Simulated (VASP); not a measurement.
# Zr4ScO (F-43m) in VASP: notebook

Runs on Zr4ScO. Level: PBE. Tasks: single point.

Everything below comes from runs of VASP 6.6.1. Logs are shortened: lines on timing, memory, paths and dates and some standing lists are left out, and cuts for length are marked.

### 1 The cell of the first run

The structure is cubic, space group F-43m (No. 216). The conventional cell has a = 7.591 Å, b = 7.591 Å, c = 7.591 Å, α = 90.00°, β = 90.00°, γ = 90.00°. Within 2.6 Å of Zr (site symmetry 3m) lie 3 Zr at 1.93 Å and 1 O at 2.11 Å. Sc (site symmetry -43m) has 12 Zr at 3.10 Å and 6 O at 3.80 Å within 4.1 Å. O (site symmetry -43m) has 4 Zr at 2.11 Å within 2.8 Å.

The cell was generated, and may not be a known phase.

### 2 Single point, PBE

File INCAR:

```
SYSTEM = Zr4ScO
PREC = Accurate ; ENCUT = 600
EDIFF = 1E-6 ; ISMEAR = 0
SIGMA = 0.1 ; LREAL = .False.
LASPH = .True. ; NELM = 120
ALGO = Normal ; ISIF = 2
LWAVE = .False. ; LCHARG = .False.
GGA = PE ; NBANDS = 42
GGA_COMPAT = .False.
```

File KPOINTS:

```
regular mesh
0
Gamma
  4 4 4
  0 0 0
```

File POSCAR:

```
Zr4ScO
1.0
    0.0000000000      3.7955084300      3.7955084300
    3.7955084300      0.0000000000      3.7955084300
    3.7955084300      3.7955084300      0.0000000000
Zr Sc O
4 1 1
Direct
    0.5897314200      0.5897314200      0.5897314200
    0.5897314200      0.5897314200      0.2308057300
    0.5897314200      0.2308057300      0.5897314200
    0.2308057300      0.5897314200      0.5897314200
    0.2500000000      0.2500000000      0.2500000000
    0.7500000000      0.7500000000      0.7500000000
```

Potentials or basis: VASP PAW PBE potentials, release 64 (Zr_sv, Sc_sv, O).

On the command line:

```
$ cat potpaw_PBE.64/Zr_sv/POTCAR potpaw_PBE.64/Sc_sv/POTCAR potpaw_PBE.64/O/POTCAR > POTCAR
$ mpirun -np 1 vasp_std > vasp.out
```

OUTCAR:

```text
SYSTEM = Zr4ScO
   PREC = Accurate
   ENCUT = 600
   EDIFF = 1E-6
   ISMEAR = 0
   LREAL = .False.
   LASPH = .True.
   NELM = 120
   ISIF = 2
   GGA = PE

 ion  position               nearest neighbor table
   1  0.590  0.590  0.590-   2 1.93   3 1.93   4 1.93   6 2.11   5 3.10   5 3.10   5 3.10   2 3.44
                             3 3.44   4 3.44
   2  0.590  0.590  0.231-   1 1.93   3 1.93   4 1.93   6 2.11   5 3.10   5 3.10   5 3.10   3 3.44
                             4 3.44   1 3.44
   3  0.590  0.231  0.590-   1 1.93   2 1.93   4 1.93   6 2.11   5 3.10   5 3.10   5 3.10   4 3.44
                             2 3.44   1 3.44
   4  0.231  0.590  0.590-   1 1.93   2 1.93   3 1.93   6 2.11   5 3.10   5 3.10   5 3.10   3 3.44
                             2 3.44   1 3.44
   5  0.250  0.250  0.250-   2 3.10   3 3.10   4 3.10   1 3.10   1 3.10   1 3.10   4 3.10   2 3.10
                             2 3.10   3 3.10   3 3.10   4 3.10
   6  0.750  0.750  0.750-   2 2.11   3 2.11   4 2.11   1 2.11

 -----------------------------------------------------------------------------
|                                                                             |
|           W    W    AA    RRRRR   N    N  II  N    N   GGGG   !!!           |
|           W    W   A  A   R    R  NN   N  II  NN   N  G    G  !!!           |
|           W    W  A    A  R    R  N N  N  II  N N  N  G       !!!           |
|           W WW W  AAAAAA  RRRRR   N  N N  II  N  N N  G  GGG   !            |
|           WW  WW  A    A  R   R   N   NN  II  N   NN  G    G                |
|           W    W  A    A  R    R  N    N  II  N    N   GGGG   !!!           |
|                                                                             |
|     The distance between some ions is very small. Please check the          |
|     nearest-neighbor list in the OUTCAR file.                               |
|     I HOPE YOU KNOW WHAT YOU ARE DOING!                                     |
|                                                                             |
 -----------------------------------------------------------------------------

  LATTYP: Found a face centered cubic cell.
 ALAT       =     7.5910168600

  Lattice vectors:

 A1 = (   0.0000000000,   3.7955084300,   3.7955084300)
 A2 = (   3.7955084300,   0.0000000000,   3.7955084300)
 A3 = (   3.7955084300,   3.7955084300,   0.0000000000)

Analysis of symmetry for initial positions (statically):
=====================================================================
 Subroutine PRICEL returns:
 Original cell was already a primitive cell.

 Routine SETGRP: Setting up the symmetry group for a
 face centered cubic supercell.

 Subroutine GETGRP returns: Found 24 space group operations
 (whereof 24 operations were pure point group operations)
 out of a pool of 48 trial point group operations.

The static configuration has the point symmetry T_d .

Analysis of symmetry for dynamics (positions and initial velocities):
[... 117 lines left out ...]
   ISMEAR =     0;   SIGMA  =   0.10  broadening in eV -4-tet -1-fermi 0-gaus
   EFERMI_NEDOS =   21; number of points for ismear=-14 and -15
   IALGO  =     38    algorithm
   IMIX   =      4    mixing-type and parameters
     AMIX     =   0.40;   BMIX     =  1.00
     AMIX_MAG =   1.60;   BMIX_MAG =  1.00
  volume/ion in A,a.u.               =      18.23       122.99
  Fermi-wavevector in a.u.,A,eV,Ry     =   1.376468  2.601147 25.778456  1.894663
  Thomas-Fermi vector in A             =   2.501710
   LORBIT       =      0    0 simple, 1 ext, 2 COOP (PROOUT), +10 PAW based schemes
   GGA     = PE    functional components
   LHFCALC =     F    Hartree Fock is set to
   AEXX    =    0.0000 exact exchange contribution
   IVDW    =     0    specifies the selected vdW correction
   LEPSILON=     F    determine dielectric tensor
   LRPA    =     F    only Hartree local field effects (RPA)
 non-spin polarized calculation
 Gauss-broadening in eV      SIGMA  =   0.10
  energy-cutoff  :      600.00
  volume of cell :      109.36
 maximum number of plane-waves:      3695
 NGX is ok and might be reduce to    48

 number of electron      64.9999997 magnetization

 Free energy of the ion-electron system (eV)
  ---------------------------------------------------
  ext. energy  EPLUGINS =         0.00000000
  ---------------------------------------------------
  free energy    TOTEN  =       -13.34059213 eV

  energy without entropy =      -13.25765196  energy(sigma->0) =      -13.29912205

 E-fermi :   8.7072     XC(G=0): -10.7971

 val. band max:        8.6984632862   @ k =   0.5000   0.2500   0.0000
 cond. band min:       8.7111418042   @ k =   0.2500   0.2500   0.0000
 fundamental gap:      0.0126785180
 Fermi energy:         8.7071822839

 k-point     1 :       0.0000    0.0000    0.0000
  band No.  band energies     occupation
      1     -46.0083      2.00000
      2     -40.9593      2.00000
      3     -39.7727      2.00000
      4     -39.7727      2.00000
      5     -39.7727      2.00000
      6     -25.3798      2.00000
[... 349 lines left out ...]
     41      11.3286      0.00000
     42      11.8903      0.00000

------------------------ aborting loop because EDIFF is reached ----------------------------------------

  FORCE on cell =-STRESS in cart. coord.  units (eV):
  Direction    XX          YY          ZZ          XY          YZ          ZX
  --------------------------------------------------------------------------------------
  -------------------------------------------------------------------------------------
  Total       81.9612073     81.9612073     81.9612073      0.0000000      0.0000000      0.0000000
  in kB     1200.8231524   1200.8231524   1200.8231524      0.0000000      0.0000000      0.0000000
  external PRESSURE =    1200.8231524 kB  Pullay stress =       0.0000000 kB

 VOLUME and BASIS-vectors are now :
 -----------------------------------------------------------------------------
  energy-cutoff  :      600.00
  volume of cell :      109.36
      direct lattice vectors                 reciprocal lattice vectors
     0.000000000  3.795508430  3.795508430    -0.131734657  0.131734657  0.131734657
     3.795508430  0.000000000  3.795508430     0.131734657 -0.131734657  0.131734657
     3.795508430  3.795508430  0.000000000     0.131734657  0.131734657 -0.131734657

 POSITION                                       TOTAL-FORCE (eV/Angst)
 -----------------------------------------------------------------------------------
      4.47666      4.47666      4.47666        26.519525     26.519525     26.519525
      3.11436      3.11436      4.47666       -26.519525    -26.519525     26.519525
      3.11436      4.47666      3.11436       -26.519525     26.519525    -26.519525
      4.47666      3.11436      3.11436        26.519525    -26.519525    -26.519525
      1.89775      1.89775      1.89775        -0.000000     -0.000000     -0.000000
      5.69326      5.69326      5.69326        -0.000000     -0.000000     -0.000000
 -----------------------------------------------------------------------------------
    total drift:                                0.000131      0.000131      0.000131

  FREE ENERGIE OF THE ION-ELECTRON SYSTEM (eV)
  ---------------------------------------------------
  free  energy   TOTEN  =       -13.3405921292 eV

  energy  without entropy=      -13.2576519639  energy(sigma->0) =      -13.29912205
```

OSZICAR:

```text
N       E                     dE             d eps       ncg     rms          rms(c)
DAV:   1     0.118359135227E+04    0.11836E+04   -0.35371E+04   672   0.180E+03
DAV:   2     0.102668045390E+03   -0.10809E+04   -0.10519E+04   744   0.592E+02
DAV:   3    -0.170504050610E+02   -0.11972E+03   -0.11337E+03  1090   0.179E+02
DAV:   4    -0.276791132760E+02   -0.10629E+02   -0.10221E+02  1136   0.579E+01
[... 11 lines left out ...]
DAV:  16    -0.133411047710E+02   -0.26710E-03   -0.38203E-03   992   0.319E-01    0.164E-01
DAV:  17    -0.133407406085E+02    0.36416E-03   -0.29967E-04  1024   0.995E-02    0.910E-02
DAV:  18    -0.133406058090E+02    0.13480E-03   -0.20102E-04   968   0.740E-02    0.297E-02
DAV:  19    -0.133405922101E+02    0.13599E-04   -0.37090E-05   936   0.318E-02    0.429E-03
DAV:  20    -0.133405921292E+02    0.80836E-07   -0.16317E-06   712   0.722E-03
   1 F= -.13340592E+02 E0= -.13299122E+02  d E =-.829402E-01
```

It took 2 min on 1 thread of Intel Xeon Platinum 8259CL at 2.50GHz (Skylake/Cascade Lake), shared host; peak memory 0.33 GiB.

What came out:

- Free energy: -13.3406 eV
- Pressure: 120.1 GPa
- Largest force: 45.933 eV/Å
- Band gap on the k mesh: zero (an odd number of electrons rules out a gap without spin polarisation)

Forces on the atoms (eV/Å):
```
Zr   26.520  26.520  26.520
Zr  -26.520 -26.520  26.520
Zr  -26.520  26.520 -26.520
Zr   26.520 -26.520 -26.520
Sc    0.000   0.000   0.000
O     0.000   0.000   0.000
```

Levels at points of the mesh, in eV from the Fermi level:
```tsv
k point	band 28	band 29	band 30	band 31	band 32	band 33	band 34	band 35	band 36	band 37
(0.00, 0.00, 0.00)	-3.89	-2.13	-2.13	-1.55	0.12	0.12	0.12	0.92	0.92	0.92
(0.50, 0.00, 0.00)	-3.90	-1.98	-0.99	-0.99	-0.02	-0.02	0.10	0.64	0.64	0.90
(0.50, 0.50, 0.00)	-4.18	-2.49	-0.89	-0.89	-0.17	-0.17	-0.08	0.06	0.34	1.32
```

Caveat: atoms lie so close that the PAW spheres overlap strongly, which falsifies energies and pressures; the cell stands under pressure; forces of over 1 eV/Å act on the atoms, so gaps and moduli don't describe the material at rest.

### 3 Single point, PBE

This run uses another cell than the first one, of 30.23 Å³/atom.

File INCAR:

```
SYSTEM = Zr4ScO
PREC = Accurate
ENCUT = 600
EDIFF = 1E-6
ISMEAR = 0
SIGMA = 0.1
LREAL = .False.
LASPH = .True.
NELM = 120
ALGO = Normal
ISIF = 2
LWAVE = .False.
LCHARG = .False.
GGA = PE
NBANDS = 42
GGA_COMPAT = .False.
```

File KPOINTS:

```
Automatic mesh
0
Gamma
  4 4 4
  0 0 0
```

File POSCAR:

```
Zr4ScO
1.0
    0.0000000000      4.4927917547      4.4927917547
    4.4927917547      0.0000000000      4.4927917547
    4.4927917547      4.4927917547      0.0000000000
Zr Sc O
4 1 1
Direct
    0.6161022432      0.6161022432      0.6161022432
    0.6161022432      0.6161022432      0.1516932703
    0.6161022432      0.1516932703      0.6161022432
    0.1516932703      0.6161022432      0.6161022432
    0.2500000000      0.2500000000      0.2500000000
    0.7500000000      0.7500000000      0.7500000000
```

Potentials or basis: VASP PAW PBE potentials, release 64 (Zr_sv, Sc_sv, O).

On the command line:

```
$ cat potpaw_PBE.64/Zr_sv/POTCAR potpaw_PBE.64/Sc_sv/POTCAR potpaw_PBE.64/O/POTCAR > POTCAR
$ mpirun -np 1 vasp_std > vasp.out
```

Run time: 3.2 min. Hardware: 1 thread of Intel Xeon Platinum 8259CL at 2.50GHz (Skylake/Cascade Lake), shared host; peak memory 0.43 GiB.

Results (log left out):

| Property | Result |
| --- | --- |
| Free energy | -44.9514 eV |
| Pressure | 0.0 GPa |
| Largest force | 0.021 eV/Å |
| Band gap on the k mesh | zero (an odd number of electrons rules out a gap without spin polarisation) |

Forces in eV/Å, atoms in the order of the input:
```
Zr  -0.012 -0.012 -0.012
Zr   0.012  0.012 -0.012
Zr   0.012 -0.012  0.012
Zr  -0.012  0.012  0.012
Sc   0.000  0.000  0.000
O    0.000  0.000  0.000
```

Levels at points of the mesh, in eV from the Fermi level:
| k point | band 28 | band 29 | band 30 | band 31 | band 32 | band 33 | band 34 | band 35 | band 36 | band 37 |
| --- | --- | --- | --- | --- | --- | --- | --- | --- | --- | --- |
| (0.00, 0.00, 0.00) | -0.71 | -0.44 | -0.37 | -0.37 | -0.36 | -0.36 | -0.36 | 1.22 | 1.22 | 1.55 |
| (0.50, 0.00, 0.00) | -0.58 | -0.58 | -0.34 | -0.23 | -0.23 | 0.43 | 0.43 | 0.53 | 0.53 | 1.08 |
| (0.50, 0.50, 0.00) | -0.66 | -0.66 | -0.51 | -0.21 | 0.11 | 0.13 | 0.13 | 0.40 | 0.97 | 1.11 |

### 4 Single point, PBE

This run uses another cell than the first one, of 30.21 Å³/atom.

File INCAR:

```
  PREC = Accurate
  ENCUT = 600
  EDIFF = 1E-6
  ISMEAR = 0
  SIGMA = 0.1
  LREAL = False
  LASPH = True
  NELM = 120
  ALGO = Normal
  ISIF = 2
  LWAVE = False
  LCHARG = False
  GGA = PE
  NBANDS = 42
  GGA_COMPAT = False
```

File KPOINTS:

```
Automatic mesh
0
Gamma
  8 8 8
```

File POSCAR:

```
Zr4ScO
1.0
    0.0000000000      4.4918457383      4.4918457383
    4.4918457383      0.0000000000      4.4918457383
    4.4918457383      4.4918457383      0.0000000000
Zr Sc O
4 1 1
Direct
    0.3839542084      0.8481373747      0.3839542084
    0.3839542084      0.3839542084      0.3839542084
    0.8481373747      0.3839542084      0.3839542084
    0.3839542084      0.3839542084      0.8481373747
    0.7500000000      0.7500000000      0.7500000000
    0.2500000000      0.2500000000      0.2500000000
```

On the command line:

```
$ cat potpaw_PBE.64/Zr_sv/POTCAR potpaw_PBE.64/Sc_sv/POTCAR potpaw_PBE.64/O/POTCAR > POTCAR
$ mpirun -np 1 vasp_std > vasp.out
```

Wall time 11 min (1 thread of Intel Xeon Platinum 8259CL at 2.50GHz (Skylake/Cascade Lake), shared host); peak memory 0.54 GiB.

Results (log left out):

```yaml
Free_energy: -44.9646 eV
Pressure: 0.0 GPa
Largest_force: 0.028 eV/Å
Band_gap_on_the_k_mesh: zero (an odd number of electrons rules out a gap without spin polarisation)
```

Forces on the atoms (eV/Å):
```
Zr  -0.016  0.016 -0.016
Zr   0.016  0.016  0.016
Zr   0.016 -0.016 -0.016
Zr  -0.016 -0.016  0.016
Sc   0.000  0.000  0.000
O    0.000  0.000  0.000
```

Levels at points of the mesh, in eV from the Fermi level:
| k point | band 28 | band 29 | band 30 | band 31 | band 32 | band 33 | band 34 | band 35 | band 36 | band 37 |
| --- | --- | --- | --- | --- | --- | --- | --- | --- | --- | --- |
| (0.00, 0.00, 0.00) | -0.72 | -0.45 | -0.38 | -0.38 | -0.37 | -0.37 | -0.37 | 1.21 | 1.21 | 1.54 |
| (0.50, 0.00, 0.00) | -0.59 | -0.59 | -0.35 | -0.24 | -0.24 | 0.42 | 0.42 | 0.52 | 0.52 | 1.07 |
| (0.50, 0.50, 0.00) | -0.67 | -0.67 | -0.52 | -0.22 | 0.10 | 0.12 | 0.12 | 0.39 | 0.96 | 1.09 |

### 5 Single point, PBE, collinear spin

This run uses another cell than the first one, of 30.23 Å³/atom.

File INCAR:

```
PREC = Accurate ; ENCUT = 600
EDIFF = 1E-6 ; ISMEAR = 0
SIGMA = 0.1 ; LREAL = F
LASPH = T ; NELM = 200
ALGO = Normal ; ISIF = 2
LWAVE = F ; LCHARG = T
ISPIN = 2 ; MAGMOM = 1 1 1 1 1 0
LORBIT = 11 ; LMAXMIX = 4
GGA = PE ; LELF = T
LVHAR = T ; NBANDS = 46
GGA_COMPAT = F
```

File KPOINTS:

```
regular mesh
0
Gamma
  4 4 4
```

File POSCAR:

```
Zr4ScO
1.0
    0.0000000000      4.4927917547      4.4927917547
    4.4927917547      0.0000000000      4.4927917547
    4.4927917547      4.4927917547      0.0000000000
Zr Sc O
4 1 1
Direct
    0.3838977568      0.8483067297      0.3838977568
    0.3838977568      0.3838977568      0.3838977568
    0.8483067297      0.3838977568      0.3838977568
    0.3838977568      0.3838977568      0.8483067297
    0.7500000000      0.7500000000      0.7500000000
    0.2500000000      0.2500000000      0.2500000000
```

On the command line:

```
$ cat potpaw_PBE.64/Zr_sv/POTCAR potpaw_PBE.64/Sc_sv/POTCAR potpaw_PBE.64/O/POTCAR > POTCAR
$ mpirun -np 1 vasp_std > vasp.out
```

Wall time 7.2 min (1 thread of Intel Xeon Platinum 8259CL at 2.50GHz (Skylake/Cascade Lake), shared host); peak memory 0.57 GiB.

Results (log left out):

| Property | Result |
| --- | --- |
| Free energy | -44.9514 eV |
| Pressure | 0.0 GPa |
| Largest force | 0.022 eV/Å |
| Net moment | 0.00 μB per cell |
| Valence electrons inside the program's atomic spheres | Zr 9.82; Sc 9.09; O 5.12 |

Forces on the atoms (eV/Å):
```
Zr  -0.013  0.013 -0.013
Zr   0.013  0.013  0.013
Zr   0.013 -0.013 -0.013
Zr  -0.013 -0.013  0.013
Sc   0.000  0.000  0.000
O    0.000  0.000  0.000
```

Levels at points of the mesh, in eV from the Fermi level:
Spin up:
```csv
k point,band 29,band 30,band 31,band 32,band 33,band 34,band 35,band 36
"(0.00, 0.00, 0.00)",-0.44,-0.37,-0.37,-0.36,-0.36,-0.36,1.22,1.22
"(0.50, 0.00, 0.00)",-0.58,-0.34,-0.23,-0.23,0.43,0.43,0.53,0.53
"(0.50, 0.50, 0.00)",-0.66,-0.51,-0.21,0.11,0.13,0.13,0.40,0.97
```
Spin down:
| k point | band 28 | band 29 | band 30 | band 31 | band 32 | band 33 | band 34 | band 35 | band 36 | band 37 |
| --- | --- | --- | --- | --- | --- | --- | --- | --- | --- | --- |
| (0.00, 0.00, 0.00) | -0.71 | -0.44 | -0.37 | -0.37 | -0.36 | -0.36 | -0.36 | 1.22 | 1.22 | 1.55 |
| (0.50, 0.00, 0.00) | -0.58 | -0.58 | -0.34 | -0.23 | -0.23 | 0.43 | 0.43 | 0.53 | 0.53 | 1.08 |
| (0.50, 0.50, 0.00) | -0.66 | -0.66 | -0.51 | -0.21 | 0.11 | 0.13 | 0.13 | 0.40 | 0.97 | 1.11 |

### 6 Overview

| spin | cell | k mesh | gap on the mesh (eV) | pressure (GPa) | largest force (eV/Å) |
| --- | --- | --- | --- | --- | --- |
| off | a = 5.368 Å, angles 60.0°, 6 atoms, atomic positions A | 4 × 4 × 4 | none | 120.1 | 45.93 |
| off | a = 6.354 Å, angles 60.0°, 6 atoms, atomic positions B | 4 × 4 × 4 | none | 0.0 | 0.02 |
| off | a = 6.352 Å, angles 60.0°, 6 atoms, atomic positions C | 8 × 8 × 8 | none | 0.0 | 0.03 |
| collinear | a = 6.354 Å, angles 60.0°, 6 atoms, atomic positions B | 4 × 4 × 4 | none | 0.0 | 0.02 |

Alike in all rows: task single point; level PBE; potentials or basis VASP PAW PBE potentials, release 64 (Zr_sv, Sc_sv, O); cutoff (eV) 600; smearing gaussian 0.1 eV.

Caveats: atoms lie so close that the PAW spheres overlap strongly, which falsifies energies and pressures (at least some runs); the cell stands under pressure (at least some runs); forces of over 1 eV/Å act on the atoms, so gaps and moduli don't describe the material at rest (at least some runs).

Total energies depend on the potentials used, so only differences within one code and one set of settings carry meaning.

The gap in the log of VASP goes by the Fermi energy; the results here count the filled bands.